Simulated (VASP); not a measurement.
# Sb3Se2 in VASP: further runs

Runs on Sb3Se2. Level: PBE. Tasks: single point, relaxation of cell and atoms.

Everything below comes from runs of VASP 6.6.1. Logs are shortened: lines on timing, memory, paths and dates and some standing lists are left out, and cuts for length are marked.

### Step 1. The cell of the first run

The typed cell holds 5 atoms: a = 4.138 Å, b = 4.138 Å, c = 9.805 Å, α = 89.96°, β = 89.96°, γ = 59.95°.

The cell was generated, and may not be a known phase.

### Step 2. Single point, PBE

INCAR

```
  ALGO = Normal
  EDIFF = 1E-6
  ENCUT = 500
  GGA = PE
  GGA_COMPAT = F
  ISIF = 2
  ISMEAR = 0
  LASPH = T
  LCHARG = T
  LELF = T
  LREAL = F
  LVHAR = T
  LWAVE = F
  NBANDS = 22
  NELM = 120
  PREC = Accurate
  SIGMA = 0.2
```

KPOINTS

```
k-points
0
Gamma
  5 5 2
```

POSCAR

```
Sb3Se2
1.0
    3.5845530428     -2.0672629816      0.0065892135
    3.5845530428      2.0672629816      0.0065892135
   -0.0107006833      0.0000000000      9.8049187481
Sb Se
3 2
Direct
    0.0000000000      0.0000000000      0.5000000000
    0.6664700828      0.6664700828      0.9151464287
    0.3335299172      0.3335299172      0.0848535713
    0.6670281050      0.6670281050      0.3332455691
    0.3329718950      0.3329718950      0.6667544309
```

Potentials or basis: VASP PAW PBE potentials, release 64 (Sb, Se).

Run with:

```console
$ cat potpaw_PBE.64/Sb/POTCAR potpaw_PBE.64/Se/POTCAR > POTCAR
$ mpirun -np 1 vasp_std > vasp.out
```

OUTCAR:

```text
EDIFF = 1E-6
   ENCUT = 500
   GGA = PE
   ISIF = 2
   ISMEAR = 0
   LASPH = T
   LREAL = F
   NELM = 120
   PREC = Accurate

 ion  position               nearest neighbor table
   1  0.000  0.000  0.500-   4 2.89   5 2.89   4 2.89   4 2.89   5 2.89   5 2.89
   2  0.666  0.666  0.915-   3 2.91   3 2.91   3 2.91
   3  0.334  0.334  0.085-   2 2.91   2 2.91   2 2.91
   4  0.667  0.667  0.333-   1 2.89   1 2.89   1 2.89
   5  0.333  0.333  0.667-   1 2.89   1 2.89   1 2.89

  LATTYP: Found a base centered monoclinic cell.
 ALAT       =     7.1691181980
 B/A-ratio  =     0.5767133208
 C/A-ratio  =     1.3676611706
 COS(beta)  =    -0.0007468642

  Lattice vectors:

 A1 = (  -3.5845530428,   2.0672629816,  -0.0065892135)
 A2 = (  -3.5845530428,  -2.0672629816,  -0.0065892135)
 A3 = (  -0.0107006833,   0.0000000000,   9.8049187481)

Analysis of symmetry for initial positions (statically):
=====================================================================
 Subroutine PRICEL returns:
 Original cell was already a primitive cell.

 Routine SETGRP: Setting up the symmetry group for a
 base centered monoclinic supercell.

 Subroutine GETGRP returns: Found  4 space group operations
 (whereof  4 operations were pure point group operations)
 out of a pool of  4 trial point group operations.

The static configuration has the point symmetry C_2h.

Analysis of symmetry for dynamics (positions and initial velocities):
=====================================================================
 Subroutine PRICEL returns:
 Original cell was already a primitive cell.

 Routine SETGRP: Setting up the symmetry group for a
 base centered monoclinic supercell.

 Subroutine GETGRP returns: Found  4 space group operations
 (whereof  4 operations were pure point group operations)
 out of a pool of  4 trial point group operations.

The dynamic configuration has the point symmetry C_2h.

 Subroutine INISYM returns: Found  4 space group operations
 (whereof  4 operations are pure point group operations),
 and found     1 'primitive' translations

----------------------------------------------------------------------------------------

                                     Primitive cell

  volume of cell :     145.3134

  direct lattice vectors                    reciprocal lattice vectors
     3.584553043 -2.067262982  0.006589213     0.139487125 -0.241865696  0.000152230
     3.584553043  2.067262982  0.006589213     0.139487125  0.241865696  0.000152230
    -0.010700683  0.000000000  9.804918748    -0.000187479  0.000000000  0.101989422

  length of vectors
     4.137951204  4.137951204  9.804924587     0.279205473  0.279205473  0.101989594

  position of ions in fractional coordinates (direct lattice)
     0.000000000  0.000000000  0.500000000
     0.666470083  0.666470083  0.915146429
     0.333529917  0.333529917  0.084853571
     0.667028105  0.667028105  0.333245569
     0.332971895  0.332971895  0.666754431

  ion indices of the primitive-cell ions
   primitive index   ion index
                 1           1
                 2           2
                 3           3
                 4           4
                 5           5

----------------------------------------------------------------------------------------

 KPOINTS: k-points

Automatic generation of k-mesh.
 Grid dimensions read from file:
 generate k-points for:    5    5    2

 Generating k-lattice:

  Cartesian coordinates                     Fractional coordinates (reciprocal lattice)
     0.027897425 -0.048373139  0.000030446     0.200000000 -0.000000000  0.000000000
     0.027897425  0.048373139  0.000030446    -0.000000000  0.200000000  0.000000000
    -0.000093740  0.000000000  0.050994711     0.000000000  0.000000000  0.500000000

  Length of vectors
     0.055841095  0.055841095  0.050994797

  Shift w.r.t. Gamma in fractional coordinates (k-lattice)
     0.000000000  0.000000000  0.000000000

 Subroutine IBZKPT returns following result:
 ===========================================

 Found     18 irreducible k-points:

 Following reciprocal coordinates:
            Coordinates               Weight
  0.000000  0.000000  0.000000      1.000000
  0.200000  0.000000  0.000000      4.000000
  0.400000  0.000000  0.000000      4.000000
  0.200000  0.200000  0.000000      2.000000
  0.400000  0.200000 -0.000000      4.000000
 -0.400000  0.200000  0.000000      4.000000
[... 10 lines left out ...]
  0.400000  0.400000  0.500000      2.000000
 -0.400000  0.400000  0.500000      2.000000
   k-points           NKPTS =     18   k-points in BZ     NKDIM =     18   number of bands    NBANDS=     22
   number of dos      NEDOS =    301   number of ions     NIONS =      5
   total plane-waves  NPLWV =  64800
   dimension x,y,z NGX =    30 NGY =   30 NGZ =   72
   dimension x,y,z NGXF=    60 NGYF=   60 NGZF=  144
   ions per type =               3   2
   NGX,Y,Z   is equivalent  to a cutoff of  12.05, 12.05, 12.21 a.u.
   NGXF,Y,Z  is equivalent  to a cutoff of  24.11, 24.11, 24.42 a.u.
 SYSTEM =  unknown system
   PREC   = accura    normal or accurate (medium, high low for compatibility)
   ISTART =      0    job   : 0-new  1-cont  2-samecut
   ICHARG =      2    charge: 1-file 2-atom 10-const
   ISPIN  =      1    spin polarized calculation?
   LNONCOLLINEAR =      F non collinear calculations
   LSORBIT =      F    spin-orbit coupling
   LASPH  =      T    aspherical Exc in radial PAW
   ENCUT  =  500.0 eV  36.75 Ry    6.06 a.u.   7.54  7.54 17.88*2*pi/ulx,y,z
   NELM   =    120;   NELMIN=  2; NELMDL= -5     # of ELM steps
   EDIFF  = 0.1E-05   stopping-criterion for ELM
   LREAL  =      F    real-space projection
   EDIFFG = 0.1E-04   stopping-criterion for IOM
   NSW    =      0    number of steps for IOM
   IBRION =     -1    ionic relax: 0-MD 1-quasi-New 2-CG
   NFREE  =      0    steps in history (QN), initial steepest desc. (CG)
   ISIF   =      2    stress and relaxation
   ISYM   =      2    0-nonsym 1-usesym 2-fastsym
   POTIM  = 0.5000    time-step for ionic-motion
   TEBEG  =    0.0;   TEEND  =   0.0 temperature during run
   PSTRESS=    0.0 pullay stress
   NELECT =      27.0000    total number of electrons
   NUPDOWN=      -1.0000    fix difference up-down
   EMIN   =  10.00;   EMAX   =-10.00  energy-range for DOS
   EFERMI =   0.00;   METHOD = LEGACY
   ISMEAR =     0;   SIGMA  =   0.20  broadening in eV -4-tet -1-fermi 0-gaus
   EFERMI_NEDOS =   21; number of points for ismear=-14 and -15
   IALGO  =     38    algorithm
   IMIX   =      4    mixing-type and parameters
     AMIX     =   0.40;   BMIX     =  1.00
     AMIX_MAG =   1.60;   BMIX_MAG =  1.00
  volume/ion in A,a.u.               =      29.06       196.12
  Fermi-wavevector in a.u.,A,eV,Ry     =   0.934174  1.765332 11.873534  0.872680
  Thomas-Fermi vector in A             =   2.060951
   LORBIT       =      0    0 simple, 1 ext, 2 COOP (PROOUT), +10 PAW based schemes
   GGA     = PE    functional components
   LHFCALC =     F    Hartree Fock is set to
   AEXX    =    0.0000 exact exchange contribution
   IVDW    =     0    specifies the selected vdW correction
   LEPSILON=     F    determine dielectric tensor
   LRPA    =     F    only Hartree local field effects (RPA)
 non-spin polarized calculation
 Gauss-broadening in eV      SIGMA  =   0.20
  energy-cutoff  :      500.00
  volume of cell :      145.31
 maximum number of plane-waves:      3720
 NGX is ok and might be reduce to    30
   NGX = 15   NGY = 15   NGZ = 35

 number of electron      26.9999999 magnetization

 Free energy of the ion-electron system (eV)
  ---------------------------------------------------
  ext. energy  EPLUGINS =         0.00000000
  ---------------------------------------------------
  free energy    TOTEN  =       -19.88585348 eV

  energy without entropy =      -19.84178593  energy(sigma->0) =      -19.86381971

 E-fermi :   5.1774     XC(G=0):  -9.3080

 val. band max:        5.1266322952   @ k =  -0.4000   0.4000   0.0000
 cond. band min:       5.2734065488   @ k =   0.4000   0.4000   0.5000
 fundamental gap:      0.1467742536
 Fermi energy:         5.1773599878

 k-point     1 :       0.0000    0.0000    0.0000
  band No.  band energies     occupation
      1      -8.6405      2.00000
      2      -7.5110      2.00000
      3      -6.2820      2.00000
      4      -2.5924      2.00000
      5      -1.5559      2.00000
      6       3.2639      2.00000
[... 14 lines left out ...]
     21      11.5896      0.00000
     22      11.7668      0.00000

 k-point     2 :       0.2000    0.0000    0.0000
  band No.  band energies     occupation
      1      -8.3403      2.00000
      2      -7.3671      2.00000
      3      -5.8753      2.00000
      4      -2.9162      2.00000
      5      -1.6523      2.00000
      6       1.6672      2.00000
[... 14 lines left out ...]
     21      10.4545      0.00000
     22      11.2966      0.00000

 k-point     3 :       0.4000    0.0000    0.0000
  band No.  band energies     occupation
      1      -7.6318      2.00000
      2      -7.1894      2.00000
      3      -4.8079      2.00000
      4      -3.7710      2.00000
      5      -2.5368      2.00000
      6       0.3059      2.00000
[... 14 lines left out ...]
     21       9.9665      0.00000
     22      11.8877      0.00000
[... 326 lines left out ...]
 k-point    17 :       0.4000    0.4000    0.5000
  band No.  band energies     occupation
      1      -7.6182      2.00000
      2      -7.2131      2.00000
      3      -4.8093      2.00000
      4      -3.7231      2.00000
      5      -2.5884      2.00000
      6       0.3439      2.00000
[... 14 lines left out ...]
     21       9.8511      0.00000
     22      11.8233      0.00000

 k-point    18 :      -0.4000    0.4000    0.5000
  band No.  band energies     occupation
      1      -7.2899      2.00000
      2      -7.1856      2.00000
      3      -4.2316      2.00000
      4      -3.9387      2.00000
      5      -3.1762      2.00000
      6       0.5416      2.00000
[... 14 lines left out ...]
     21      10.7079      0.00000
     22      11.7292      0.00000

------------------------ aborting loop because EDIFF is reached ----------------------------------------

  FORCE on cell =-STRESS in cart. coord.  units (eV):
  Direction    XX          YY          ZZ          XY          YZ          ZX
  --------------------------------------------------------------------------------------
  -------------------------------------------------------------------------------------
  Total       -0.2267780     -0.2193462     -0.2207473      0.0000000      0.0000000     -0.0167072
  in kB       -2.5003797     -2.4184388     -2.4338869      0.0000000      0.0000000     -0.1842084
  external PRESSURE =      -2.4509018 kB  Pullay stress =       0.0000000 kB

 VOLUME and BASIS-vectors are now :
 -----------------------------------------------------------------------------
  energy-cutoff  :      500.00
  volume of cell :      145.31
      direct lattice vectors                 reciprocal lattice vectors
     3.584553043 -2.067262982  0.006589213     0.139487125 -0.241865696  0.000152230
     3.584553043  2.067262982  0.006589213     0.139487125  0.241865696  0.000152230
    -0.010700683  0.000000000  9.804918748    -0.000187479  0.000000000  0.101989422

 POSITION                                       TOTAL-FORCE (eV/Angst)
 -----------------------------------------------------------------------------------
     -0.00535      0.00000      4.90246         0.000000      0.000000     -0.000000
      4.76820      0.00000      8.98172         0.015203     -0.000000     -0.077216
      2.39020      0.00000      0.83638        -0.015203     -0.000000      0.077216
      4.77843      0.00000      3.27624        -0.002608     -0.000000     -0.029134
      2.37998      0.00000      6.54186         0.002608     -0.000000      0.029134
 -----------------------------------------------------------------------------------
    total drift:                                0.000000      0.000000     -0.000000

  FREE ENERGIE OF THE ION-ELECTRON SYSTEM (eV)
  ---------------------------------------------------
  free  energy   TOTEN  =       -19.8858534796 eV

  energy  without entropy=      -19.8417859319  energy(sigma->0) =      -19.86381971
```

It took 69 s on 1 thread of Intel Xeon 8481C, shared host; peak memory 0.26 GiB.

Results:

```yaml
Free_energy: -19.8859 eV
Pressure: -0.2 GPa
Largest_force: 0.079 eV/Å
Band_gap_on_the_k_mesh: zero (an odd number of electrons rules out a gap without spin polarisation)
```

Forces in eV/Å, atoms in the order of the input:
```
Sb   0.000  0.000  0.000
Sb   0.015  0.000 -0.077
Sb  -0.015  0.000  0.077
Se  -0.003  0.000 -0.029
Se   0.003  0.000  0.029
```

Levels at points of the mesh, in eV from the Fermi level:
```tsv
k point	band 9	band 10	band 11	band 12	band 13	band 14	band 15	band 16	band 17	band 18
(0.00, 0.00, 0.00)	-1.63	-1.47	-1.46	-0.20	-0.18	0.64	1.14	1.63	1.63	2.53
(0.00, 0.00, 0.50)	-1.38	-1.37	-0.74	-0.35	-0.33	-0.15	1.86	1.98	1.98	2.33
```

Caveat: spin-orbit coupling is left out, which moves the levels of the heavy elements; an odd number of electrons without spin polarisation forces a metal; a magnetic or distorted state may lie lower.

### Step 3. Relaxation of cell and atoms, PBE

INCAR

```
SYSTEM = Sb3Se2
PREC     = Accurate       ! precision mode
ENCUT    = 500            ! plane-wave cutoff, eV
EDIFF    = 1E-7           ! SCF threshold, eV
ISMEAR   = 0              ! smearing method
SIGMA    = 0.1            ! smearing width, eV
LREAL    = .FALSE.        ! projectors in reciprocal space
LASPH    = .TRUE.         ! aspherical terms in the spheres
NELM     = 120            ! most SCF steps
ALGO     = Normal         ! electronic algorithm
ISIF     = 3              ! what is computed and relaxed
LWAVE    = .FALSE.        ! write WAVECAR
LCHARG   = .FALSE.        ! write CHGCAR
GGA      = PE             ! functional
IBRION   = 2              ! ionic algorithm
NSW      = 100            ! ionic steps
EDIFFG   = -0.01          ! ionic threshold
GGA_COMPAT= .FALSE.      
NELMIN   = 4
```

KPOINTS

```
Automatic mesh
0
G
  12 12 4
  0 0 0
```

POSCAR

```
Sb3Se2
1.0
    4.1379512044      0.0000000000      0.0000000000
   -2.0689756022      3.5835708626      0.0000000000
    0.0000000000      0.0000000000      9.8049245873
Sb Se
3 2
Direct
    0.0000000000      0.0000000000      0.5000000000
    0.6666666667      0.3333333333      0.9151464287
    0.3333333333      0.6666666667      0.0848535713
    0.6666666667      0.3333333333      0.3332455691
    0.3333333333      0.6666666667      0.6667544309
```

Potentials or basis: VASP PAW PBE potentials, release 64 (Sb, Se).

Run with:

```console
$ cat potpaw_PBE.64/Sb/POTCAR potpaw_PBE.64/Se/POTCAR > POTCAR
$ mpirun -np 1 vasp_std > vasp.out
```

Run time: 24 min. Hardware: 1 thread of Oxide Virtual Turin-like, shared host; peak memory 0.33 GiB.

Results (log left out):

```yaml
Free_energy: -19.8774 eV
Relaxed_volume: 28.97 Å³/atom
Relaxed_cell: a = 4.075 Å, b = 4.075 Å, c = 10.072 Å, α = 90.00°, β = 90.00°, γ = 120.00°
Space_group_after_relaxing_to_0.1_Å: P-3m1 (No. 164)
Energy_gained_by_relaxing: 3.0 meV/atom
Ionic_steps: 13
Pressure_after_relaxing: 0.0 GPa
Largest_force_after_relaxing: 0.008 eV/Å
Band_gap_on_the_k_mesh: zero (an odd number of electrons rules out a gap without spin polarisation)
```

Forces in eV/Å, atoms in the order of the input:
```
Sb   0.000  0.000  0.000
Sb   0.000  0.000 -0.008
Sb   0.000  0.000  0.008
Se   0.000  0.000  0.002
Se   0.000  0.000 -0.002
```

Step by step:
| step | energy change (eV) | largest force (eV/Å) | pressure (GPa) | volume (Å³) |
| --- | --- | --- | --- | --- |
| 1 | 0.0000 | 0.0740 | -0.27 | 145.39 |
| 2 | -0.0074 | 0.0421 | 0.03 | 144.36 |
| 3 | -0.0107 | 0.0237 | 0.39 | 143.14 |
| 4 | -0.0130 | 0.1002 | -0.17 | 144.34 |
| 5 | -0.0131 | 0.0819 | -0.06 | 144.12 |
| 6 | -0.0140 | 0.0465 | -0.02 | 144.14 |
| 7 | -0.0144 | 0.0403 | 0.03 | 144.16 |
| 8 | -0.0144 | 0.0423 | 0.04 | 144.17 |
| 9 | -0.0147 | 0.0346 | 0.01 | 144.42 |
| 10 | -0.0149 | 0.0116 | -0.12 | 145.19 |
| 11 | -0.0149 | 0.0183 | -0.09 | 144.96 |
| 12 | -0.0150 | 0.0185 | 0.07 | 144.74 |
| 13 | -0.0150 | 0.0080 | 0.00 | 144.83 |

Final structure:
```
Sb Se
1.0
     4.07469    0.00000    0.00000
    -2.03735    3.52879    0.00000
     0.00000    0.00000   10.07243
Sb Se
3 2
Direct
  0.00000 0.00000 0.50000
  0.66667 0.33333 0.91555
  0.33333 0.66667 0.08445
  0.66667 0.33333 0.33507
  0.33333 0.66667 0.66493
```

Levels at points of the mesh, in eV from the Fermi level:
| k point | band 12 | band 13 | band 14 | band 15 | band 16 | band 17 |
| --- | --- | --- | --- | --- | --- | --- |
| (0.00, 0.00, 0.00) | 0.01 | 0.01 | 0.87 | 1.23 | 1.83 | 1.83 |
| (0.50, 0.00, 0.00) | -1.62 | -1.48 | -0.60 | 1.23 | 1.88 | 3.12 |
| (0.00, 0.00, 0.50) | -0.10 | -0.10 | -0.03 | 1.92 | 2.10 | 2.10 |
| (0.50, 0.00, 0.50) | -1.63 | -0.95 | 0.03 | 1.33 | 2.24 | 2.51 |

Caveat: spin-orbit coupling is left out, which moves the levels of the heavy elements; an odd number of electrons without spin polarisation forces a metal; a magnetic or distorted state may lie lower.

The gap in the log of VASP goes by the Fermi energy; the results here count the filled bands.